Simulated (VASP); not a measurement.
Input of a VASP 6.6.1 run:

INCAR

```
ALGO = Normal
EDIFF = 1E-6
ENCUT = 500
GGA = PE
GGA_COMPAT = F
ISIF = 2
ISMEAR = 0
LASPH = T
LCHARG = F
LREAL = F
LWAVE = F
NBANDS = 20
NELM = 120
PREC = Accurate
SIGMA = 0.05
```

KPOINTS

```
k-points
0
Gamma
  10 10 10
```

Contents of POSCAR:

```
PbS2
1.0
    0.0000000000      3.3451860857      3.3451860857
    3.3451860857      0.0000000000      3.3451860857
    3.3451860857      3.3451860857      0.0000000000
Pb S
1 2
Direct
    0.0000000000      0.0000000000      0.0000000000
    0.2500000000      0.2500000000      0.2500000000
    0.7500000000      0.7500000000      0.7500000000
```

Potentials or basis: VASP PAW PBE potentials, release 64 (Pb_d, S).

Run with:

```bash
$ cat potpaw_PBE.64/Pb_d/POTCAR potpaw_PBE.64/S/POTCAR > POTCAR
$ mpirun -np 1 vasp_std > vasp.out
```

Question: Predict the pressure.

Answer: 2.0 GPa.

Question: Predict the band gap on the k mesh.

Answer: Zero (bands 13 and 14 overlap by 1.34 eV).

Caveat: spin-orbit coupling is left out, which moves the levels of the heavy elements.

Timing: the PBE single point behind this (3 atoms in its input) needed 1.7 min of wall time on one MPI rank of Intel Xeon 8259CL. The host was shared with other jobs, which can slow a run.
